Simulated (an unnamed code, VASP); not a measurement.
## Two plane-wave programs on Ga2AsP

```
P Ga As
1.0
     3.93133    0.00000    0.00000
     0.00000    3.93133    0.00000
     0.00000    0.00000    5.22999
P Ga As
1 2 1
Direct
  0.00000 0.00000 0.00000
  0.00000 0.50000 0.75911
  0.50000 0.00000 0.24089
  0.50000 0.50000 0.50000
```

Change from the starting cell: uniaxial_z strain -5.8%.

Alike in both runs: task single point; functional PBE; k mesh 6 × 6 × 6; occupations fermi-dirac, width 0.02 eV; no spin polarisation.

|  | VASP | unnamed code |
| --- | --- | --- |
| version | VASP 6.6.1 | unnamed code |
| potentials or method | VASP PAW PBE potentials, release 64 (P, Ga_d, As) | plane waves, PAW |
| plane-wave cutoff (eV) | 520 | 420 |
| valence electrons in the cell | 36 | 46 |

|  | VASP | unnamed code | unnamed code less VASP |
| --- | --- | --- | --- |
| gap on the k mesh at the Fermi level (eV) | 0.81 | 0.81 | +0.006 |
| pressure (GPa) | 8.1 | 8.0 | -0.11 |
| rms of the force components (eV/Å) | 0.032 | 0.023 | -0.0089 |

VASP's potentials hold 36 valence electrons a cell and the unnamed code's 46, so a difference there can come from the potentials and not from the codes.

Cost of the runs:

|  | VASP | unnamed code |
| --- | --- | --- |
| wall time | not given | 5.2 s |
| run on | 1 core | 4 threads |
| processor | AMD EPYC 9R45 (Zen 5) | Arm Neoverse N1 |
| launch command | `mpirun -np 1 vasp_std > vasp.out` | `dft run input.yaml --threads 4 --pin off --max-ram 3686MiB --backend cpu --events-out ev --progress --plain --runs-dir out` |

Each run was timed once on a host shared with other jobs, which can slow it. A run may also have computed things that aren't shown. The unnamed code was a development build.
